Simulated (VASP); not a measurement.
Write the native input for VASP 6.6.1 that does the following.

| Item | Value |
| --- | --- |
| Task | G0W0 quasiparticle levels |
| Functional | PBE |
| Potentials or basis | VASP PAW PBE potentials, release 64 (B_GW, P_GW) |
| Cutoff | 500 eV |
| k mesh | 6 × 6 × 6 |
| Occupations | gaussian, width 0.01 eV |
| Spin | no spin polarisation |
| Dipole correction | no |
| GW scheme | G0W0 |
| GW iterations | 1 |
| Cutoff of the response function | 150 |
| Frequency points | 96 |
| Empty bands | 97 |
| Further INCAR settings | ALGO = EVGW0; EDIFF = 1e-08; NBANDS = 101 |

Crystal: BP.

```xyz
2
Lattice="-0.0227 2.2683 2.2683 2.2683 -0.0227 2.2683 2.2456 2.2456 0.0000" Properties=species:S:1:pos:R:3 pbc="T T T"
B     0.0000    0.0000   -0.0035
P     1.1228    1.1228    1.1377
```

The input as run:

POSCAR

```
BP
1.0
   -0.0226831568      2.2683156780      2.2683156780
    2.2683156780     -0.0226831568      2.2683156780
    2.2456325213      2.2456325213      0.0000000000
B P
1 1
Direct
   -0.0007706352     -0.0007706352      0.0007706352
    0.2507706352      0.2507706352      0.2492293648
```

INCAR.step1

```
  PREC = Accurate
  ENCUT = 500
  EDIFF = 1E-8
  ISMEAR = 0
  SIGMA = 0.01
  LREAL = F
  LASPH = T
  NELM = 80
  ALGO = Normal
  LWAVE = T
  LCHARG = F
  GGA = PE
```

INCAR.step2

```
  PREC = Accurate
  ENCUT = 500
  EDIFF = 1E-8
  ISMEAR = 0
  SIGMA = 0.01
  LREAL = F
  LASPH = T
  NELM = 1
  ALGO = Exact
  LWAVE = T
  LCHARG = F
  GGA = PE
  NBANDS = 101
  LOPTICS = T
  ISTART = 1
```

INCAR.step3

```
  PREC = Accurate
  ENCUT = 500
  EDIFF = 1E-8
  ISMEAR = 0
  SIGMA = 0.01
  LREAL = F
  LASPH = T
  ALGO = EVGW0
  LWAVE = F
  LCHARG = F
  GGA = PE
  NELMGW = 1
  NBANDS = 101
  ENCUTGW = 150.0
  NOMEGA = 96
  PRECFOCK = Fast
  ISTART = 1
  NBANDSGW = 12
  OMEGAMAX = 20
```

KPOINTS

```
regular mesh
0
Gamma
  6 6 6
```

Potentials or basis: VASP PAW PBE potentials, release 64 (B_GW, P_GW).

Run with:

```sh
$ cat potpaw_PBE.64/B_GW/POTCAR potpaw_PBE.64/P_GW/POTCAR > POTCAR
$ cp INCAR.step1 INCAR
$ mpirun -np 1 vasp_std > vasp.out
$ cp INCAR.step2 INCAR
$ mpirun -np 1 vasp_std > vasp.out
$ cp INCAR.step3 INCAR
$ mpirun -np 1 vasp_std > vasp.out
```

It gave:

```json
{
 "Quasiparticle gap": "1.79 eV",
 "Least direct quasiparticle gap": "4.03 eV",
 "Band gap of the starting levels on the mesh": "1.15 eV",
 "Least direct gap of the starting levels on the mesh": "3.16 eV"
}
```

Caveat: the k points lie up to 0.40 Å⁻¹ apart; bands, screening cutoff and mesh are small and nothing is extrapolated, so the quasiparticle values aren't converged.

It took 7.3 min on 1 thread of Intel(R) Xeon(R) 6975P-C (Granite Rapids), on a shared host, peak memory 0.58 GiB.
